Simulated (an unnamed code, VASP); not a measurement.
**Two plane-wave programs on TiAl3**

Contents of INCAR:

```
SYSTEM = TiAl3
ALGO = Fast ; EDIFF = 1E-6
ENCUT = 520 ; GGA = PE
ISIF = 2 ; ISMEAR = 0
LASPH = .True. ; LCHARG = .False.
LREAL = .False. ; LWAVE = .False.
NBANDS = 18 ; NELM = 60
PREC = Accurate ; SIGMA = 0.15
```

Contents of KPOINTS:

```
k-points
0
Gamma
  18 18 18
  0 0 0
```

Contents of POSCAR:

```
TiAl3
1.0
   -1.9226734292      1.9226734292      4.3114047966
    1.9226734292     -1.9226734292      4.3114047966
    1.9226734292      1.9226734292     -4.3114047966
Ti Al
1 3
Direct
    0.0000000000      0.0000000000      0.0000000000
    0.5028992870      0.5028992870      0.0000000000
    0.7500000000      0.2500000000      0.5000000000
    0.2500000000      0.7500000000      0.5000000000
```

Input for the unnamed code:

```yaml
crystal:
  lattice:
    - [-1.9226734292, 1.9226734292, 4.3114047966]
    - [1.9226734292, -1.9226734292, 4.3114047966]
    - [1.9226734292, 1.9226734292, -4.3114047966]
  atoms:
    - { symbol: Ti, position: [0.0, 0.0, 0.0] }
    - { symbol: Al, position: [0.502899287, 0.502899287, 0.0] }
    - { symbol: Al, position: [0.75, 0.25, 0.5] }
    - { symbol: Al, position: [0.25, 0.75, 0.5] }
basis:
  ecutwfc: 420
kpoints:
  mp_grid: { grid: [18, 18, 18] }
hamiltonian:
  xc: pbe
scf:
  occupations: { method: gaussian, width: 0.15 }
output:
  forces: true
  stress: true
  eigenvalues: true
```

Alike in both runs: task single point; functional PBE; k mesh 18 × 18 × 18; occupations gaussian, width 0.15 eV; no spin polarisation.

```csv
,VASP,unnamed code
version,VASP 6.6.1,unnamed code
potentials or method,"VASP PAW PBE potentials, release 64 (Ti_sv, Al)","scalar-relativistic, plane waves, PAW"
plane-wave cutoff (eV),520,420
valence electrons in the cell,21,21
```

The unnamed code gave:

| Item | Value |
| --- | --- |
| gap on the k mesh at the Fermi level (eV) | none |
| pressure (GPa) | 0.0 |
| traceless stress, the component that is largest in VASP (GPa) | -0.06 |
| rms of the force components (eV/Å) | 0.035 |

Q: What did VASP give for the same quantities?

A: gap on the k mesh at the Fermi level (eV): none; pressure (GPa): -0.2; traceless stress, the component that is largest in VASP (GPa): -0.05; rms of the force components (eV/Å): 0.035.

Atom by atom the forces differ by 0.000 eV/Å (rms over components). A gap of «none» marks a metal or a gap that the smearing closes. The functional is the same, so the differences come from potentials, cutoffs and numerics.

Run times:

|  | unnamed code | VASP |
| --- | --- | --- |
| wall time | 95 s | not given |
| run on | 1 thread | 1 core |
| processor | Intel Xeon at 2.5 GHz (Skylake/Cascade Lake) | virtual AMD Turin |
| launch command | `dft run input.yaml --threads 1 --pin off --max-ram 2560MiB --backend cpu --events-out ev --progress --plain --runs-dir out` | `mpirun -np 1 vasp_std > vasp.out` |

Each run was timed once on a shared host, so it is rough. A run may also have computed things that aren't shown. The unnamed code was a development build.
